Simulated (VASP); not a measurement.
A run of VASP 6.6.1:

Contents of INCAR:

```
  ALGO = Normal
  EDIFF = 1E-6
  ENCUT = 520
  GGA = PS
  ISIF = 2
  ISMEAR = 1
  LASPH = T
  LCHARG = F
  LREAL = F
  LWAVE = F
  NBANDS = 32
  NELM = 60
  PREC = Accurate
  SIGMA = 0.1
```

KPOINTS

```
k-points
0
Gamma
  4 4 4
```

The input POSCAR:

```
Zr3Cd
1.0
    4.5096310953     -0.0027946423      0.0120700500
   -0.0027946423      4.4454044063     -0.0519162398
    0.0120700500     -0.0519162398      4.4945159871
Zr Cd
3 1
Direct
    0.9765400000      0.4924300000      0.4870000000
    0.4833000000      0.0289400000      0.5079300000
    0.5107000000      0.5003400000      0.9726200000
    0.0152100000      0.9907500000      0.9792000000
```

Potentials or basis: VASP PAW PBE potentials, release 64 (Zr_sv, Cd).

The run is started by

```sh
$ cat potpaw_PBE.64/Zr_sv/POTCAR potpaw_PBE.64/Cd/POTCAR > POTCAR
$ mpirun -np 1 vasp_std > vasp.out
```

Hardware: 1 thread of Intel Xeon 6975P-C, with other jobs on the host.

**Question.** Estimate the wall time of this run.

**Answer.** It took 110 s on 1 thread of Intel Xeon 6975P-C, on a shared host, peak memory 0.26 GiB. Counts: scf iterations 14, k points 36.
